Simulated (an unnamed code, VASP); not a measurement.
RbBr in VASP and in the unnamed code

```xyz
2
Lattice="0.0000 3.4611 3.4611 3.4611 0.0000 3.4611 3.4611 3.4611 0.0000" Properties=species:S:1:pos:R:3 pbc="T T T"
Rb    0.0000    0.0000    0.0000
Br    3.4611    3.4611    3.4611
```

Alike in both runs: task single point; functional HSE06; k mesh 4 × 4 × 4; no spin polarisation.

```csv
,VASP,unnamed code
version,VASP 6.6.1,unnamed code
potentials or method,"VASP PAW PBE potentials, release 64 (Rb_sv, Br)","plane waves, PAW"
plane-wave cutoff (eV),520,420
occupations,"gaussian, width 0.01 eV",fixed
valence electrons in the cell,16,16
```

```tsv
	VASP	unnamed code	unnamed code less VASP
gap on the k mesh at the Fermi level (eV)	5.44	5.44	+0.001
pressure (GPa)	0.3	0.3	-0.01
```

The unnamed code's warnings: stress exchange threshold loose, stress scf threshold loose.

Run times:

- unnamed code: 57 s of wall time on 1 NVIDIA H100 GPU, with 2 threads of an AMD EPYC 7R13 (Zen 3).

Each time is that of a single run on a host shared with other jobs, which can slow it. A run may also have computed things that aren't shown. The unnamed code was a development build. These times show the scale of the cost.
